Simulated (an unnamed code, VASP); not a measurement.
# Ca3Ge: VASP beside the unnamed code

```xyz
4
Lattice="3.6921 0.0000 0.0000 0.0000 3.6921 0.0000 0.0000 0.0000 9.6249" Properties=species:S:1:pos:R:3 pbc="T T T"
Ca    0.0000    0.0000    3.0755
Ca    1.8460    1.8460    0.0000
Ca    0.0000    0.0000    6.5494
Ge    1.8460    1.8460    4.8125
```

Change from the starting cell: the structure that the rattled cell fell into.

Alike in both runs: functional PBE; k mesh 12 × 12 × 6; occupations gaussian, width 0.1 eV; no spin polarisation.

The unnamed code relaxed the structure, and its values are those at the end. VASP's run is a single point on that final structure, the one shown.

```csv
,VASP,unnamed code
version,VASP 6.6.1,unnamed code
potentials or method,"VASP PAW PBE potentials, release 64 (Ca_sv, Ge_d)","scalar-relativistic, plane waves, PAW"
plane-wave cutoff (eV),520,420
valence electrons in the cell,44,44
```

VASP gave:

| Quantity | Value |
| --- | --- |
| gap on the k mesh at the Fermi level (eV) | none |
| pressure (GPa) | -0.1 |

Q: Estimate the unnamed code's values.

A: gap on the k mesh at the Fermi level (eV): none; pressure (GPa): 0.0.

A gap of «none» marks a metal or a gap that the smearing closes.

Time and hardware:

- unnamed code: 199 s of wall time on 1 thread of an Arm Neoverse N1, started by `dft run input.yaml --threads 1 --pin off --max-ram 2048MiB --backend cpu --events-out ev --progress --plain --runs-dir out`.

Each time is that of a single run on a shared host, so it is rough. The unnamed code's time covers its whole relaxation, of 5 steps. The unnamed code was a development build. These times show the scale of the cost.
